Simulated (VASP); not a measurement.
Here is a VASP 6.6.1 calculation.

File INCAR:

```
SYSTEM = Mg2Si
PREC     = Accurate       ! precision mode
ENCUT    = 660            ! plane-wave cutoff, eV
EDIFF    = 1E-8           ! SCF threshold, eV
ISMEAR   = 0              ! smearing method
SIGMA    = 0.01           ! smearing width, eV
LREAL    = .False.        ! projectors in reciprocal space
LASPH    = .True.         ! aspherical terms in the spheres
NELM     = 120            ! most SCF steps
ALGO     = Normal         ! electronic algorithm
ISIF     = 3              ! what is computed and relaxed
LWAVE    = .False.        ! write WAVECAR
LCHARG   = .False.        ! write CHGCAR
METAGGA  = R2SCAN         ! meta-GGA
LMIXTAU  = .True.       
NBANDS   = 11             ! bands
IBRION   = 6              ! ionic algorithm
NFREE    = 2            
POTIM    = 0.015          ! step
NSW      = 1              ! ionic steps
GGA_COMPAT= .False.
```

The input KPOINTS:

```
regular mesh
0
Gamma
  6 6 6
  0 0 0
```

Contents of POSCAR:

```
Mg2Si
1.0
    0.0000000000      3.1515739374      3.1515739374
    3.1515739374      0.0000000000      3.1515739374
    3.1515739374      3.1515739374      0.0000000000
Mg Si
2 1
Direct
    0.2500000000      0.2500000000      0.2500000000
    0.7500000000      0.7500000000      0.7500000000
    0.0000000000      0.0000000000      0.0000000000
```

Potentials or basis: VASP PAW PBE potentials, release 64 (Mg, Si).

The run is started by

```sh
$ cat potpaw_PBE.64/Mg/POTCAR potpaw_PBE.64/Si/POTCAR > POTCAR
$ mpirun -np 1 vasp_std > vasp.out
```

(1) Estimate the elastic constants C11, C12, C44.

(2) Estimate the Voigt bulk modulus.

(3) Predict the highest phonon frequency at Γ.

## Answers

(1) 133, 26, 52 GPa.

(2) 62 GPa.

(3) 292 cm⁻¹.

On the elastic constants: the cell is under a pressure of 0.70 GPa, the mean of the first three numbers on the first "in kB" line of OUTCAR. With IBRION = 6, VASP's tables follow a convention in which the nine constants of the upper-left block (C11, C12, …, C33) lack the cell's pressure, while stability, moduli and sound speeds follow from the slopes of stress against strain, which include it. So 0.70 GPa was added to those nine, and the others, such as C44, are unchanged.

Caveat: the PAW data sets were made with another functional, which shifts forces and pressure a little.

The r2SCAN elastic-constant run behind this (3 atoms in its input) took 46 min (wall time) on one MPI rank of Intel Xeon 6975P-C (Granite Rapids). The host was shared with other jobs, which can slow a run.
